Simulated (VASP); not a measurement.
Wanted: the native input for a VASP 6.6.1 run.

```
Task                   : single point
Functional             : PBE
Potentials or basis    : VASP PAW PBE potentials, release 64 (Al, Ga_d, Sb)
Cutoff                 : 520 eV
k mesh                 : 12 × 12 × 4
Occupations            : gaussian, width 0.02 eV
Spin                   : no spin polarisation
Dipole correction      : no
Further INCAR settings : ALGO = Normal; EDIFF = 1e-06; NBANDS = 31
```

The structure of Al3GaSb4 lies in POSCAR:

```
Al3GaSb4
1.0
    4.3867066264      0.0000000000      0.0000000000
   -2.1933533132      3.7989993774      0.0000000000
    0.0000000000      0.0000000000     14.4492738596
Al Ga Sb
3 1 4
Direct
    0.6666666667      0.3333333333      0.2501913266
    0.3333333333      0.6666666667      0.9998791600
    0.3333333333      0.6666666667      0.5002530867
    0.6666666667      0.3333333333      0.7505665739
    0.6666666667      0.3333333333      0.4373296002
    0.6666666667      0.3333333333      0.9373121156
    0.3333333333      0.6666666667      0.1871384181
    0.3333333333      0.6666666667      0.6875296389
```

These files were run (other wordings do the same):

INCAR

```
SYSTEM = Al3GaSb4
PREC     = Accurate       ! precision mode
ENCUT    = 520            ! plane-wave cutoff, eV
EDIFF    = 1E-6           ! SCF threshold, eV
ISMEAR   = 0              ! smearing method
SIGMA    = 0.02           ! smearing width, eV
LREAL    = .FALSE.        ! projectors in reciprocal space
LASPH    = .TRUE.         ! aspherical terms in the spheres
NELM     = 60             ! most SCF steps
ALGO     = Normal         ! electronic algorithm
ISIF     = 2              ! what is computed and relaxed
LWAVE    = .FALSE.        ! write WAVECAR
LCHARG   = .FALSE.        ! write CHGCAR
GGA      = PE             ! functional
NBANDS   = 31             ! bands
```

KPOINTS

```
Automatic mesh
0
G
  12 12 4
  0 0 0
```

Potentials or basis: VASP PAW PBE potentials, release 64 (Al, Ga_d, Sb).

The run is started by

```sh
$ cat potpaw_PBE.64/Al/POTCAR potpaw_PBE.64/Ga_d/POTCAR potpaw_PBE.64/Sb/POTCAR > POTCAR
$ mpirun -np 1 vasp_std > vasp.out
```

Results of the run:

The pressure is 0.1 GPa, the largest force is 0.011 eV/Å and the band gap on the k mesh is 0.38 eV, direct.

Caveat: spin-orbit coupling is left out, which moves the levels of the heavy elements.

Run time: 6.3 min on 1 thread of AMD EPYC 7R13 Processor (Zen 3), with other jobs on the host, peak memory 0.68 GiB.
